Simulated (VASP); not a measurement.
# CmAs in VASP: a series of runs

CmAs is run at these levels: r2SCAN, PBE; tasks: single point.

All numbers are computed with VASP 6.6.1; they aren't measurements. Logs are shortened: lines on timing, memory, paths and dates and some standing lists are left out, and cuts for length are marked.

## (1) The cell of the first run

Symmetry: F-43m, No. 216, cubic system. The conventional cell has a = 6.575 Å, b = 6.575 Å, c = 6.575 Å, α = 90.00°, β = 90.00°, γ = 90.00°. Within 3.8 Å of Cm (site symmetry -43m) lie 4 As at 2.85 Å. As (site symmetry -43m) has 4 Cm at 2.85 Å within 3.8 Å.

## (2) Single point, r2SCAN, collinear spin

File POSCAR:

```
CmAs
1.0
    0.0000000000      3.2873540223      3.2873540223
    3.2873540223      0.0000000000      3.2873540223
    3.2873540223      3.2873540223      0.0000000000
Cm As
1 1
Direct
    0.0000000000      0.0000000000      0.0000000000
    0.2500000000      0.2500000000      0.2500000000
```

File INCAR.step1:

```
SYSTEM = CmAs
PREC = Accurate
ENCUT = 520
ISMEAR = 0
SIGMA = 0.05
LREAL = .False.
LASPH = .True.
NELM = 150
ISPIN = 2
MAGMOM = 7.45 0
LMAXMIX = 6
NBANDS = 22
GGA = PE
ALGO = Normal
EDIFF = 1E-4
LWAVE = .True.
LCHARG = .False.
```

File INCAR.step2:

```
SYSTEM = CmAs
PREC = Accurate
ENCUT = 520
EDIFF = 1E-7
ISMEAR = 0
SIGMA = 0.05
LREAL = .False.
LASPH = .True.
NELM = 150
ALGO = Normal
ISIF = 2
LWAVE = .False.
LCHARG = .False.
ISPIN = 2
MAGMOM = 7.45 0
LORBIT = 11
LMAXMIX = 6
METAGGA = R2SCAN
LMIXTAU = .True.
NBANDS = 22
ISTART = 1
```

File KPOINTS:

```
regular mesh
0
Gamma
  6 6 6
  0 0 0
```

Potentials or basis: VASP PAW PBE potentials, release 64 (Cm, As).

Command:

```sh
$ cat potpaw_PBE.64/Cm/POTCAR potpaw_PBE.64/As/POTCAR > POTCAR
$ cp INCAR.step1 INCAR
$ mpirun -np 1 vasp_std > vasp.out
$ cp INCAR.step2 INCAR
$ mpirun -np 1 vasp_std > vasp.out
```

OUTCAR:

```text
SYSTEM = CmAs
   PREC = Accurate
   ENCUT = 520
   EDIFF = 1E-7
   ISMEAR = 0
   LREAL = .False.
   LASPH = .True.
   NELM = 150
   ISIF = 2
   ISPIN = 2
   LORBIT = 11
   METAGGA = R2SCAN
   ISTART = 1

 ion  position               nearest neighbor table
   1  0.000  0.000  0.000-   2 2.85   2 2.85   2 2.85   2 2.85
   2  0.250  0.250  0.250-   1 2.85   1 2.85   1 2.85   1 2.85

  LATTYP: Found a face centered cubic cell.
 ALAT       =     6.5747080446

  Lattice vectors:

 A1 = (   0.0000000000,   3.2873540223,   3.2873540223)
 A2 = (   3.2873540223,   0.0000000000,   3.2873540223)
 A3 = (   3.2873540223,   3.2873540223,   0.0000000000)

Analysis of symmetry for initial positions (statically):
=====================================================================
 Subroutine PRICEL returns:
 Original cell was already a primitive cell.

 Routine SETGRP: Setting up the symmetry group for a
 face centered cubic supercell.

 Subroutine GETGRP returns: Found 24 space group operations
 (whereof 24 operations were pure point group operations)
 out of a pool of 48 trial point group operations.

The static configuration has the point symmetry T_d .

Analysis of symmetry for dynamics (positions and initial velocities):
=====================================================================
 Subroutine PRICEL returns:
 Original cell was already a primitive cell.

 Routine SETGRP: Setting up the symmetry group for a
 face centered cubic supercell.

 Subroutine GETGRP returns: Found 24 space group operations
 (whereof 24 operations were pure point group operations)
 out of a pool of 48 trial point group operations.

The dynamic configuration has the point symmetry T_d .

Analysis of structural, dynamic, and magnetic symmetry:
=====================================================================
 Subroutine PRICEL returns:
 Original cell was already a primitive cell.

 Routine SETGRP: Setting up the symmetry group for a
 face centered cubic supercell.

 Subroutine GETGRP returns: Found 24 space group operations
 (whereof 24 operations were pure point group operations)
 out of a pool of 48 trial point group operations.

The overall configuration has the point symmetry T_d .

 Subroutine INISYM returns: Found 24 space group operations
 (whereof 24 operations are pure point group operations),
 and found     1 'primitive' translations

----------------------------------------------------------------------------------------

                                     Primitive cell

  volume of cell :      71.0509

  direct lattice vectors                    reciprocal lattice vectors
     0.000000000  3.287354022  3.287354022    -0.152098008  0.152098008  0.152098008
     3.287354022  0.000000000  3.287354022     0.152098008 -0.152098008  0.152098008
     3.287354022  3.287354022  0.000000000     0.152098008  0.152098008 -0.152098008

  length of vectors
     4.649020643  4.649020643  4.649020643     0.263441478  0.263441478  0.263441478

  position of ions in fractional coordinates (direct lattice)
     0.000000000  0.000000000  0.000000000
     0.250000000  0.250000000  0.250000000

  ion indices of the primitive-cell ions
   primitive index   ion index
                 1           1
                 2           2

----------------------------------------------------------------------------------------

 KPOINTS: regular mesh

Automatic generation of k-mesh.
 Grid dimensions read from file:
 generate k-points for:    6    6    6

 Generating k-lattice:

  Cartesian coordinates                     Fractional coordinates (reciprocal lattice)
    -0.025349668  0.025349668  0.025349668     0.166666667  0.000000000  0.000000000
     0.025349668 -0.025349668  0.025349668     0.000000000  0.166666667  0.000000000
     0.025349668  0.025349668 -0.025349668     0.000000000  0.000000000  0.166666667

  Length of vectors
     0.043906913  0.043906913  0.043906913

  Shift w.r.t. Gamma in fractional coordinates (k-lattice)
     0.000000000  0.000000000  0.000000000

 Subroutine IBZKPT returns following result:
 ===========================================

 Found     16 irreducible k-points:

 Following reciprocal coordinates:
            Coordinates               Weight
  0.000000  0.000000  0.000000      1.000000
  0.166667  0.000000  0.000000      8.000000
  0.333333  0.000000  0.000000      8.000000
  0.500000  0.000000  0.000000      4.000000
  0.166667  0.166667  0.000000      6.000000
  0.333333  0.166667  0.000000     24.000000
[... 8 lines left out ...]
 -0.333333  0.333333  0.166667     24.000000
 -0.333333  0.500000  0.166667     12.000000
   k-points           NKPTS =     16   k-points in BZ     NKDIM =     16   number of bands    NBANDS=     22
   number of dos      NEDOS =    301   number of ions     NIONS =      2
   total plane-waves  NPLWV =  46656
   dimension x,y,z NGX =    36 NGY =   36 NGZ =   36
   dimension x,y,z NGXF=    72 NGYF=   72 NGZF=   72
   ions per type =               1   1
   NGX,Y,Z   is equivalent  to a cutoff of  12.87, 12.87, 12.87 a.u.
   NGXF,Y,Z  is equivalent  to a cutoff of  25.75, 25.75, 25.75 a.u.
 SYSTEM =  CmAs
   PREC   = accura    normal or accurate (medium, high low for compatibility)
   ISTART =      1    job   : 0-new  1-cont  2-samecut
   ICHARG =      0    charge: 1-file 2-atom 10-const
   ISPIN  =      2    spin polarized calculation?
   LNONCOLLINEAR =      F non collinear calculations
   LSORBIT =      F    spin-orbit coupling
   LASPH  =      T    aspherical Exc in radial PAW
   ENCUT  =  520.0 eV  38.22 Ry    6.18 a.u.   8.64  8.64  8.64*2*pi/ulx,y,z
   NELM   =    150;   NELMIN=  2; NELMDL=  0     # of ELM steps
   EDIFF  = 0.1E-06   stopping-criterion for ELM
   LREAL  =      F    real-space projection
   EDIFFG = 0.1E-05   stopping-criterion for IOM
   NSW    =      0    number of steps for IOM
   IBRION =     -1    ionic relax: 0-MD 1-quasi-New 2-CG
   NFREE  =      0    steps in history (QN), initial steepest desc. (CG)
   ISIF   =      2    stress and relaxation
   ISYM   =      2    0-nonsym 1-usesym 2-fastsym
   POTIM  = 0.5000    time-step for ionic-motion
   TEBEG  =    0.0;   TEEND  =   0.0 temperature during run
   PSTRESS=    0.0 pullay stress
   NELECT =      23.0000    total number of electrons
   NUPDOWN=      -1.0000    fix difference up-down
   EMIN   =  10.00;   EMAX   =-10.00  energy-range for DOS
   EFERMI =   0.00;   METHOD = LEGACY
   ISMEAR =     0;   SIGMA  =   0.05  broadening in eV -4-tet -1-fermi 0-gaus
   EFERMI_NEDOS =   21; number of points for ismear=-14 and -15
   IALGO  =     38    algorithm
   IMIX   =      4    mixing-type and parameters
     AMIX     =   0.40;   BMIX     =  1.00
     AMIX_MAG =   1.60;   BMIX_MAG =  1.00
  volume/ion in A,a.u.               =      35.53       239.74
  Fermi-wavevector in a.u.,A,eV,Ry     =   1.124072  2.124189 17.191490  1.263539
  Thomas-Fermi vector in A             =   2.260742
   LORBIT       =     11    0 simple, 1 ext, 2 COOP (PROOUT), +10 PAW based schemes
   METAGGA = R2SCAN    functional components
   LHFCALC =     F    Hartree Fock is set to
   AEXX    =    0.0000 exact exchange contribution
   IVDW    =     0    specifies the selected vdW correction
   LEPSILON=     F    determine dielectric tensor
   LRPA    =     F    only Hartree local field effects (RPA)
 spin polarized calculation
 Gauss-broadening in eV      SIGMA  =   0.05
  energy-cutoff  :      520.00
  volume of cell :       71.05
 maximum number of plane-waves:      1932
 NGX is ok and might be reduce to    36
   NGX = 17   NGY = 17   NGZ = 17

 number of electron      23.0000000 magnetization       7.0000001

 Free energy of the ion-electron system (eV)
  ---------------------------------------------------
  ext. energy  EPLUGINS =         0.00000000
  ---------------------------------------------------
  free energy    TOTEN  =      -111.60621818 eV

  energy without entropy =     -111.60621818  energy(sigma->0) =     -111.60621818

 E-fermi :   3.9958     XC(G=0):  -9.1772

 val. band max:        3.6077775575   @ k =  -0.3333   0.5000   0.1667
 cond. band min:       4.9627111107   @ k =  -0.3333   0.5000   0.1667
 fundamental gap:      1.3549335532
 Fermi energy:         3.9958045998

 spin component 1

 k-point     1 :       0.0000    0.0000    0.0000
  band No.  band energies     occupation
      1     -49.3595      1.00000
      2     -18.4342      1.00000
      3     -18.4342      1.00000
      4     -18.4342      1.00000
      5      -6.3163      1.00000
      6       0.8986      1.00000
[... 14 lines left out ...]
     21      10.8982      0.00000
     22      13.1408      0.00000
[... 351 lines left out ...]
 k-point    16 :      -0.3333    0.5000    0.1667
  band No.  band energies     occupation
      1     -49.3578      1.00000
      2     -18.5468      1.00000
      3     -18.4875      1.00000
      4     -18.4749      1.00000
      5      -5.3615      1.00000
      6       0.5789      1.00000
[... 14 lines left out ...]
     21      12.4021      0.00000
     22      12.5591      0.00000
 Fermi energy:         3.9958045998

 spin component 2

 k-point     1 :       0.0000    0.0000    0.0000
  band No.  band energies     occupation
      1     -44.7930      1.00000
      2     -15.5070      1.00000
      3     -15.5070      1.00000
      4     -15.5070      1.00000
      5      -6.3264      1.00000
      6       2.5149      1.00000
[... 14 lines left out ...]
     21      11.7720      0.00000
     22      14.3261      0.00000
[... 352 lines left out ...]
  band No.  band energies     occupation
      1     -44.7902      1.00000
      2     -15.7013      1.00000
      3     -15.5888      1.00000
      4     -15.5703      1.00000
      5      -5.3096      1.00000
      6       1.5740      1.00000
[... 14 lines left out ...]
     21      13.3360      0.00000
     22      13.6087      0.00000

------------------------ aborting loop because EDIFF is reached ----------------------------------------

  FORCE on cell =-STRESS in cart. coord.  units (eV):
  Direction    XX          YY          ZZ          XY          YZ          ZX
  --------------------------------------------------------------------------------------
  -------------------------------------------------------------------------------------
  Total       -0.1546372     -0.1546372     -0.1546372      0.0000000      0.0000000      0.0000000
  in kB       -3.4870248     -3.4870248     -3.4870248      0.0000000      0.0000000      0.0000000
  external PRESSURE =      -3.4870248 kB  Pullay stress =       0.0000000 kB

 VOLUME and BASIS-vectors are now :
 -----------------------------------------------------------------------------
  energy-cutoff  :      520.00
  volume of cell :       71.05
      direct lattice vectors                 reciprocal lattice vectors
     0.000000000  3.287354022  3.287354022    -0.152098008  0.152098008  0.152098008
     3.287354022  0.000000000  3.287354022     0.152098008 -0.152098008  0.152098008
     3.287354022  3.287354022  0.000000000     0.152098008  0.152098008 -0.152098008

 POSITION                                       TOTAL-FORCE (eV/Angst)
 -----------------------------------------------------------------------------------
      0.00000      0.00000      0.00000        -0.000000     -0.000000      0.000000
      1.64368      1.64368      1.64368         0.000000      0.000000     -0.000000
 -----------------------------------------------------------------------------------
    total drift:                                0.000005      0.000005      0.000005

  FREE ENERGIE OF THE ION-ELECTRON SYSTEM (eV)
  ---------------------------------------------------
  free  energy   TOTEN  =      -111.6062181782 eV

  energy  without entropy=     -111.6062181782  energy(sigma->0) =     -111.60621818

 total charge

# of ion       s       p       d       f       tot
--------------------------------------------------
    1        2.177   6.315   0.676   6.973  16.141
    2        1.206   1.714   0.009   0.000   2.930
--------------------------------------------------
tot          3.383   8.030   0.685   6.973  19.071

 magnetization (x)

# of ion       s       p       d       f       tot
--------------------------------------------------
    1        0.038  -0.359   0.142   6.772   6.593
    2       -0.012  -0.074   0.004   0.000  -0.081
--------------------------------------------------
tot          0.026  -0.433   0.146   6.772   6.512
```

Run time: 4.1 min. Hardware: 1 thread of AMD EPYC 9R14 (Zen 4), shared host; peak memory 0.26 GiB.

Results:

* Free energy: -111.6062 eV
* Pressure: -0.3 GPa
* Band gap on the k mesh: 1.35 eV
* Net moment: 7.00 μB per cell
* Site moments: Cm +6.59; As -0.08 μB
* Valence electrons inside the program's atomic spheres: Cm 16.14; As 2.93

Levels at points of the mesh, in eV from the valence-band top:
Spin up:
```tsv
k point	band 13	band 14	band 15	band 16	band 17	band 18
(0.00, 0.00, 0.00)	-1.15	-1.15	-1.15	2.27	3.18	3.18
(0.50, 0.00, 0.00)	-1.95	-0.78	-0.78	3.14	3.68	3.68
(0.50, 0.50, 0.00)	-2.15	-0.01	-0.01	1.41	2.88	4.38
```
Spin down:
| k point | band 6 | band 7 | band 8 | band 9 | band 10 | band 11 |
| --- | --- | --- | --- | --- | --- | --- |
| (0.00, 0.00, 0.00) | -1.09 | -1.09 | -1.09 | 1.65 | 2.88 | 2.88 |
| (0.50, 0.00, 0.00) | -1.84 | -0.73 | -0.73 | 2.55 | 2.66 | 2.75 |
| (0.50, 0.50, 0.00) | -2.45 | -0.12 | -0.12 | 2.12 | 2.69 | 2.73 |

Caveat: the magnetic or orbital state may not be the lowest; the PAW data sets were made with another functional, which shifts forces and pressure a little; spin-orbit coupling is left out, which moves the levels of the heavy elements.

[end of part 1 of 2]
